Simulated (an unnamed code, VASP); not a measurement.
Two plane-wave programs on InCu3O3

Contents of INCAR:

```
SYSTEM = InCu3O3
PREC = Accurate ; ENCUT = 600
EDIFF = 1E-6 ; ISMEAR = 0
SIGMA = 0.15 ; LREAL = .FALSE.
LASPH = .TRUE. ; NELM = 150
ALGO = Normal ; ISIF = 3
LWAVE = .FALSE. ; LCHARG = .FALSE.
ISPIN = 2 ; MAGMOM = 0 1 1 1 0 0 0
LORBIT = 11 ; LMAXMIX = 4
GGA = PE ; IBRION = 2
NSW = 36 ; EDIFFG = -0.08
```

KPOINTS

```
Automatic mesh
0
G
  4 4 2
  0 0 0
```

File POSCAR:

```
InCu3O3
1.0
    3.3000000000      0.0000000000      0.0000000000
   -1.6500000000      2.8578838300      0.0000000000
    0.0000000000      0.0000000000      9.6000000000
In Cu O
1 3 3
Direct
    0.0000000000      0.0000000000      0.0000000000
    0.3333333300      0.6666666700      0.3100000000
    0.3333333300      0.6666666700      0.6900000000
    0.0000000000      0.0000000000      0.5000000000
    0.3333333300      0.6666666700      0.1200000000
    0.3333333300      0.6666666700      0.5000000000
    0.3333333300      0.6666666700      0.8800000000
```

Input for the unnamed code:

```yaml
crystal:
  lattice:
    - [3.3, 0.0, 0.0]
    - [-1.65, 2.85788383, 0.0]
    - [0.0, 0.0, 9.6]
  atoms:
    - { symbol: In, position: [0.0, 0.0, 0.0] }
    - { symbol: Cu, position: [0.33333333, 0.66666667, 0.31], spin: 1.0 }
    - { symbol: Cu, position: [0.33333333, 0.66666667, 0.69], spin: 1.0 }
    - { symbol: Cu, position: [0.0, 0.0, 0.5], spin: 1.0 }
    - { symbol: O, position: [0.33333333, 0.66666667, 0.12] }
    - { symbol: O, position: [0.33333333, 0.66666667, 0.5] }
    - { symbol: O, position: [0.33333333, 0.66666667, 0.88] }
basis:
  ecutwfc: 420
kpoints:
  mp_grid: { grid: [4, 4, 2] }
hamiltonian:
  xc: pbe
scf:
  occupations: { method: gaussian, width: 0.15 }
  lower_state_search: "off"
output:
  forces: true
  stress: true
  eigenvalues: true
  populations: true
magnetization:
  spin_polarized: true
relax:
  adjacent_minimum: "off"
  f_tol: 0.08
  max_steps: 16
  cell: { stress_tol: 0.8 }
```

Alike in both runs: task relaxation of cell and atoms; functional PBE; k mesh 4 × 4 × 2; occupations gaussian, width 0.15 eV; collinear spin.

|  | VASP | unnamed code |
| --- | --- | --- |
| version | VASP 6.6.1 | unnamed code |
| potentials or method | VASP PAW PBE potentials, release 64 (In_d, Cu, O) | scalar-relativistic, plane waves, PAW |
| plane-wave cutoff (eV) | 600 | 420 |
| valence electrons in the cell | 64 | 88 |

```tsv
	VASP	unnamed code	unnamed code less VASP
gap on the k mesh at the Fermi level, each at its own relaxed structure (eV)	none	none	-
net moment per atom (μB)	0.00	0.00	0.000
relaxed volume (Å³/atom)	13.85	13.79	-0.060
relaxed length of the cell vector where the two differ most in proportion (Å)	9.960	9.910	-0.0502
```

A gap of «none» marks a metal or a gap that the smearing closes. VASP's potentials hold 64 valence electrons a cell and the unnamed code's 88, so a difference there can come from the potentials and not from the codes. The unnamed code's warnings: seeded moment not kept.

The k mesh is coarse, so the values compare programs but aren't converged.

Run times:

- unnamed code: 49 s of wall time on 1 thread of an Intel Xeon Platinum 8259CL (Skylake/Cascade Lake), started by `dft run input.yaml --threads 1 --pin off --max-ram 2560MiB --backend cpu --events-out ev --progress --plain --runs-dir out`.

Each run was timed once on a host shared with other jobs, which can slow it. The unnamed code's time covers its whole relaxation, of 5 steps. The unnamed code was a development build. These times show the scale of the cost.
